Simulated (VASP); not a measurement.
Input of a VASP 6.6.1 run:

The input INCAR:

```
SYSTEM = CsSnI3
PREC = Accurate
ENCUT = 520
EDIFF = 1E-7
ISMEAR = 0
SIGMA = 0.02
LREAL = .FALSE.
LASPH = .TRUE.
NELM = 100
ALGO = Normal
ISIF = 2
LWAVE = .FALSE.
LCHARG = .FALSE.
GGA = PE
IVDW = 12
NBANDS = 30
```

File KPOINTS:

```
Automatic mesh
0
G
  6 6 6
  0 0 0
```

File POSCAR:

```
CsSnI3
1.0
    6.1771879190      0.0000000000      0.0000000000
    0.0000000000      6.1771879190      0.0000000000
    0.0000000000      0.0000000000      6.1771879190
Cs Sn I
1 1 3
Direct
    0.0000000000      0.0000000000      0.0000000000
    0.5000000000      0.5000000000      0.5000000000
    0.0000000000      0.5000000000      0.5000000000
    0.5000000000      0.0000000000      0.5000000000
    0.5000000000      0.5000000000      0.0000000000
```

Potentials or basis: VASP PAW PBE potentials, release 64 (Cs_sv, Sn_d, I).

Command:

```console
$ cat potpaw_PBE.64/Cs_sv/POTCAR potpaw_PBE.64/Sn_d/POTCAR potpaw_PBE.64/I/POTCAR > POTCAR
$ mpirun -np 1 vasp_std > vasp.out
```

(1) Predict the pressure.

(2) Predict the dispersion energy per atom.

(3) What does it give for the band gap on the k mesh?

Answers

(1) 0.0 GPa.

(2) -0.254 eV.

(3) 0.25 eV.

Caveat: semilocal functionals underestimate gaps, and a narrow one can read as zero; spin-orbit coupling is left out, which moves the levels of the heavy elements.

Cost: the PBE+D3(BJ) single point behind this (5 atoms in its input) took 3.4 min of wall time on one MPI rank of Intel Xeon Platinum 8375C (Ice Lake). The host was shared with other jobs.
